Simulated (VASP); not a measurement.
# Pt (Im-3m) in VASP: single point with PBEsol

Aim: the single point of Pt with PBEsol.

Program: VASP 6.6.1. These are calculated values, not measurements. Logs are shortened: lines on timing, memory, paths and dates and some standing lists are left out, and cuts for length are marked.

## (1) The cell of the first run

It takes space group Im-3m (No. 229, cubic). Conventional cell: a = 3.121 Å, b = 3.121 Å, c = 3.121 Å, α = 90.00°, β = 90.00°, γ = 90.00°. Pt (site symmetry m-3m) has 14 Pt at 2.70 to 3.12 Å within 3.6 Å.

This isn't the form of Pt at room conditions, which is fcc.

## (2) Single point, PBEsol, non-collinear spin, zero start, spin-orbit coupling

INCAR

```
PREC = Accurate
ENCUT = 500
EDIFF = 1E-6
ISMEAR = 0
SIGMA = 0.1
LREAL = False
LASPH = True
NELM = 200
ALGO = Normal
ISIF = 2
LWAVE = False
LCHARG = True
MAGMOM = 0 0 0
LORBIT = 11
LSORBIT = True
GGA_COMPAT = False
LORBMOM = True
LMAXMIX = 4
GGA = PS
LVHAR = True
NBANDS = 21
```

KPOINTS

```
Automatic mesh
0
Gamma
  18 18 18
```

POSCAR

```
Pt
1.0
   -1.5604153263      1.5604153263      1.5604153263
    1.5604153263     -1.5604153263      1.5604153263
    1.5604153263      1.5604153263     -1.5604153263
Pt
1
Direct
    0.0000000000      0.0000000000      0.0000000000
```

Potentials or basis: VASP PAW PBE potentials, release 64 (Pt).

Command:

```sh
cat potpaw_PBE.64/Pt/POTCAR > POTCAR
mpirun -np 1 vasp_ncl > vasp.out
```

OUTCAR:

```text
PREC = Accurate
   ENCUT = 500
   EDIFF = 1E-6
   ISMEAR = 0
   LREAL = False
   LASPH = True
   NELM = 200
   ISIF = 2
   LORBIT = 11
   LSORBIT = True
   GGA = PS

 ion  position               nearest neighbor table
   1  0.000  0.000  0.000-

  LATTYP: Found a body centered cubic cell.
 ALAT       =     3.1208306526

  Lattice vectors:

 A1 = (  -1.5604153263,   1.5604153263,   1.5604153263)
 A2 = (   1.5604153263,  -1.5604153263,   1.5604153263)
 A3 = (   1.5604153263,   1.5604153263,  -1.5604153263)

Analysis of symmetry for initial positions (statically):
=====================================================================
 Subroutine PRICEL returns:
 Original cell was already a primitive cell.

 Routine SETGRP: Setting up the symmetry group for a
 body centered cubic supercell.

 Subroutine GETGRP returns: Found 48 space group operations
 (whereof 48 operations were pure point group operations)
 out of a pool of 48 trial point group operations.

The static configuration has the point symmetry O_h .

Analysis of symmetry for dynamics (positions and initial velocities):
=====================================================================
 Subroutine PRICEL returns:
 Original cell was already a primitive cell.

 Routine SETGRP: Setting up the symmetry group for a
 body centered cubic supercell.

 Subroutine GETGRP returns: Found 48 space group operations
 (whereof 48 operations were pure point group operations)
 out of a pool of 48 trial point group operations.

The dynamic configuration has the point symmetry O_h .

Analysis of structural, dynamic, and magnetic symmetry:
=====================================================================
 Subroutine PRICEL returns:
 Original cell was already a primitive cell.

 Routine SETGRP: Setting up the symmetry group for a
 body centered cubic supercell.

 Subroutine GETGRP returns: Found 48 space group operations
 (whereof 48 operations were pure point group operations)
 out of a pool of 48 trial point group operations.

The overall configuration has the point symmetry O_h .

 Subroutine INISYM returns: Found 48 space group operations
 (whereof 48 operations are pure point group operations),
 and found     1 'primitive' translations

----------------------------------------------------------------------------------------

                                     Primitive cell

  volume of cell :      15.1978

  direct lattice vectors                    reciprocal lattice vectors
    -1.560415326  1.560415326  1.560415326     0.000000000  0.320427512  0.320427512
     1.560415326 -1.560415326  1.560415326     0.320427512  0.000000000  0.320427512
     1.560415326  1.560415326 -1.560415326     0.320427512  0.320427512  0.000000000

  length of vectors
     2.702718626  2.702718626  2.702718626     0.453152933  0.453152933  0.453152933

  position of ions in fractional coordinates (direct lattice)
     0.000000000  0.000000000  0.000000000

  ion indices of the primitive-cell ions
   primitive index   ion index
                 1           1

----------------------------------------------------------------------------------------

 KPOINTS: Automatic mesh

Automatic generation of k-mesh.
 Grid dimensions read from file:
 generate k-points for:   18   18   18

 Generating k-lattice:

  Cartesian coordinates                     Fractional coordinates (reciprocal lattice)
     0.000000000  0.017801528  0.017801528     0.055555556  0.000000000  0.000000000
     0.017801528  0.000000000  0.017801528     0.000000000  0.055555556  0.000000000
     0.017801528  0.017801528  0.000000000     0.000000000  0.000000000  0.055555556

  Length of vectors
     0.025175163  0.025175163  0.025175163

  Shift w.r.t. Gamma in fractional coordinates (k-lattice)
     0.000000000  0.000000000  0.000000000

 Subroutine IBZKPT returns following result:
 ===========================================

 Found    195 irreducible k-points:

[... 33 lines left out ...]
   NGX,Y,Z   is equivalent  to a cutoff of  12.30, 12.30, 12.30 a.u.
   NGXF,Y,Z  is equivalent  to a cutoff of  24.60, 24.60, 24.60 a.u.
 SYSTEM =  unknown system
   PREC   = accura    normal or accurate (medium, high low for compatibility)
   ISTART =      0    job   : 0-new  1-cont  2-samecut
   ICHARG =      2    charge: 1-file 2-atom 10-const
   ISPIN  =      1    spin polarized calculation?
   LNONCOLLINEAR =      T non collinear calculations
   LSORBIT =      T    spin-orbit coupling
   LASPH  =      T    aspherical Exc in radial PAW
   ENCUT  =  500.0 eV  36.75 Ry    6.06 a.u.   4.93  4.93  4.93*2*pi/ulx,y,z
   NELM   =    200;   NELMIN=  2; NELMDL= -5     # of ELM steps
   EDIFF  = 0.1E-05   stopping-criterion for ELM
   LREAL  =      F    real-space projection
[... 7 lines left out ...]
   TEBEG  =    0.0;   TEEND  =   0.0 temperature during run
   PSTRESS=    0.0 pullay stress
   NELECT =      10.0000    total number of electrons
   NUPDOWN=      -1.0000    fix difference up-down
   EMIN   =  10.00;   EMAX   =-10.00  energy-range for DOS
   EFERMI =   0.00;   METHOD = LEGACY
   ISMEAR =     0;   SIGMA  =   0.10  broadening in eV -4-tet -1-fermi 0-gaus
   EFERMI_NEDOS =   21; number of points for ismear=-14 and -15
   IALGO  =     38    algorithm
   IMIX   =      4    mixing-type and parameters
     AMIX     =   0.40;   BMIX     =  1.00
     AMIX_MAG =   1.60;   BMIX_MAG =  1.00
  volume/ion in A,a.u.               =      15.20       102.56
  Fermi-wavevector in a.u.,A,eV,Ry     =   1.423906  2.690792 27.585922  2.027508
  Thomas-Fermi vector in A             =   2.544454
   LORBIT       =     11    0 simple, 1 ext, 2 COOP (PROOUT), +10 PAW based schemes
   GGA     = PS    functional components
   LHFCALC =     F    Hartree Fock is set to
   AEXX    =    0.0000 exact exchange contribution
   IVDW    =     0    specifies the selected vdW correction
   LEPSILON=     F    determine dielectric tensor
   LRPA    =     F    only Hartree local field effects (RPA)
 Gauss-broadening in eV      SIGMA  =   0.10
  energy-cutoff  :      500.00
  volume of cell :       15.20
 maximum number of plane-waves:       794
   NGX =  9   NGY =  9   NGZ =  9

 number of electron      10.0000000 magnetization       0.0000000      0.0000000      0.0000000

 number of electron       9.9999997 magnetization       0.0000000     -0.0000000     -0.0000000

 number of electron       9.9999997 magnetization      -0.0000000      0.0000000      0.0000000

 number of electron       9.9999997 magnetization       0.0000000      0.0000000      0.0000000

 Free energy of the ion-electron system (eV)
  ---------------------------------------------------
  ext. energy  EPLUGINS =         0.00000000
  ---------------------------------------------------
  free energy    TOTEN  =        -7.23749231 eV

  energy without entropy =       -7.23308345  energy(sigma->0) =       -7.23528788

 E-fermi :  10.7918     XC(G=0): -13.5797

 val. band max:       10.7861016891   @ k =  -0.3889   0.3889   0.1111
 cond. band min:      10.7987304096   @ k =  -0.2778   0.3333   0.1111
 fundamental gap:      0.0126287205
 Fermi energy:        10.7917970393

 k-point     1 :       0.0000    0.0000    0.0000
  band No.  band energies     occupation
      1       0.7542      1.00000
      2       0.7542      1.00000
      3       6.5892      1.00000
      4       6.5892      1.00000
      5       6.5892      1.00000
      6       6.5892      1.00000
[... 565 lines left out ...]
     20      34.4836      0.00000
     21      35.5138      0.00000

 [... further k-points ...]
[... 5 lines left out ...]
  --------------------------------------------------------------------------------------
  -------------------------------------------------------------------------------------
  Total        0.0245260      0.0245260      0.0245260     -0.0000000      0.0000000     -0.0000000
  in kB        2.5855745      2.5855745      2.5855745     -0.0000000      0.0000000     -0.0000000
  external PRESSURE =       2.5855745 kB  Pullay stress =       0.0000000 kB

 VOLUME and BASIS-vectors are now :
 -----------------------------------------------------------------------------
  energy-cutoff  :      500.00
  volume of cell :       15.20
      direct lattice vectors                 reciprocal lattice vectors
    -1.560415326  1.560415326  1.560415326     0.000000000  0.320427512  0.320427512
     1.560415326 -1.560415326  1.560415326     0.320427512  0.000000000  0.320427512
     1.560415326  1.560415326 -1.560415326     0.320427512  0.320427512  0.000000000

 POSITION                                       TOTAL-FORCE (eV/Angst)
 -----------------------------------------------------------------------------------
      0.00000      0.00000      0.00000        -0.000000      0.000000     -0.000000
 -----------------------------------------------------------------------------------
    total drift:                                0.000000     -0.000000      0.000000

  FREE ENERGIE OF THE ION-ELECTRON SYSTEM (eV)
  ---------------------------------------------------
  free  energy   TOTEN  =        -7.2374923100 eV

  energy  without entropy=       -7.2330834549  energy(sigma->0) =       -7.23528788

 orbital moment (x)

 # of ion     p       d       tot
 ----------------------------------------
  1         0.000  -0.000  -0.000
 ----------------------------------------
            0.000  -0.000  -0.000

 orbital moment (y)

 # of ion     p       d       tot
 ----------------------------------------
  1         0.000  -0.000  -0.000
 ----------------------------------------
            0.000  -0.000  -0.000

 orbital moment (z)

 # of ion     p       d       tot
 ----------------------------------------
  1         0.000   0.000   0.000
 ----------------------------------------
            0.000   0.000   0.000

 Spin-Orbit-Coupling matrix elements

 Ion:    1  E_soc:     -0.7598738
 l=   1
     0.0000000    -0.0327459    -0.0327459
    -0.0327459     0.0000000    -0.0327459
    -0.0327459    -0.0327459     0.0000000
 l=   2
     0.0000000    -0.0183038     0.0000000    -0.0183038    -0.0755960
    -0.0183038     0.0000000    -0.0566970    -0.0183038    -0.0188990
     0.0000000    -0.0566970     0.0000000    -0.0566970     0.0000000
    -0.0183038    -0.0183038    -0.0566970     0.0000000    -0.0188990
    -0.0755960    -0.0188990     0.0000000    -0.0188990     0.0000000
 l=   3
     0.0000000     0.0000000     0.0000000     0.0000000     0.0000000     0.0000000     0.0000000
     0.0000000     0.0000000     0.0000000     0.0000000     0.0000000     0.0000000     0.0000000
     0.0000000     0.0000000     0.0000000     0.0000000     0.0000000     0.0000000     0.0000000
     0.0000000     0.0000000     0.0000000     0.0000000     0.0000000     0.0000000     0.0000000
     0.0000000     0.0000000     0.0000000     0.0000000     0.0000000     0.0000000     0.0000000
     0.0000000     0.0000000     0.0000000     0.0000000     0.0000000     0.0000000     0.0000000
     0.0000000     0.0000000     0.0000000     0.0000000     0.0000000     0.0000000     0.0000000

 total charge

# of ion       s       p       d       tot
------------------------------------------
    1        0.638   0.604   8.039   9.281

 magnetization (x)

# of ion       s       p       d       tot
------------------------------------------
    1       -0.000   0.000  -0.000  -0.000

 magnetization (y)

# of ion       s       p       d       tot
------------------------------------------
    1       -0.000   0.000   0.000  -0.000

 magnetization (z)

# of ion       s       p       d       tot
------------------------------------------
    1        0.000  -0.000  -0.000  -0.000
```

Wall time 3 min (1 thread of Intel Xeon 8259CL, shared host); peak memory 0.22 GiB.

Results:

```yaml
Free_energy: -7.2375 eV
Pressure: 0.3 GPa
Net_moment: 0.00 μB per cell
Valence_electrons_inside_the_program's_atomic_spheres: Pt 9.28
```

Moments on the atoms (μB; x, y, z):
```
Pt  0.00 0.00 0.00
```

Caveat: the PAW data sets were made with another functional, which shifts forces and pressure a little.
